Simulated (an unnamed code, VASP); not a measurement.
# SiC in VASP and in the unnamed code

```
CELL_PARAMETERS angstrom
2.84540 0.00000 0.00000
-1.42270 2.46419 0.00000
0.00000 0.00000 4.86108
ATOMIC_POSITIONS crystal
Si 0.33333 0.66667 0.00816
Si 0.66667 0.33333 0.50816
C 0.33333 0.66667 0.37684
C 0.66667 0.33333 0.87684
```

Alike in both runs: functional LDA; k mesh 12 × 12 × 6; occupations gaussian, width 0.05 eV; no spin polarisation.

The unnamed code relaxed the structure, and its values are those at the end. VASP's run is a single point on that final structure, the one shown.

|  | VASP | unnamed code |
| --- | --- | --- |
| version | VASP 6.6.1 | unnamed code |
| potentials or method | VASP PAW LDA potentials, release 64 (Si, C), cutoff 520 eV | scalar-relativistic, plane waves, PAW |
| valence electrons in the cell | 16 | 16 |

VASP gave:

```
gap on the k mesh at the Fermi level (eV) : 1.31
least direct gap on the mesh (eV)         : 4.54
```

What did the unnamed code give for the same quantities?

gap on the k mesh at the Fermi level (eV): 1.33; least direct gap on the mesh (eV): 4.56.

LDA's correlation is that of Perdew and Zunger in VASP and of Perdew and Wang (1992) in the unnamed code. The unnamed code's warnings: stress scf threshold loose.

Time and hardware:

- unnamed code: 35 s of wall time on 1 thread of an Arm Neoverse N1, started by `dft run input.yaml --threads 1 --pin off --max-ram 2048MiB --backend cpu --events-out ev --progress --plain --runs-dir out`.

Each time is that of a single run on a host shared with other jobs, which can slow it. The unnamed code's time covers its whole relaxation, of 5 steps. The unnamed code was a development build. These times show the scale of the cost.
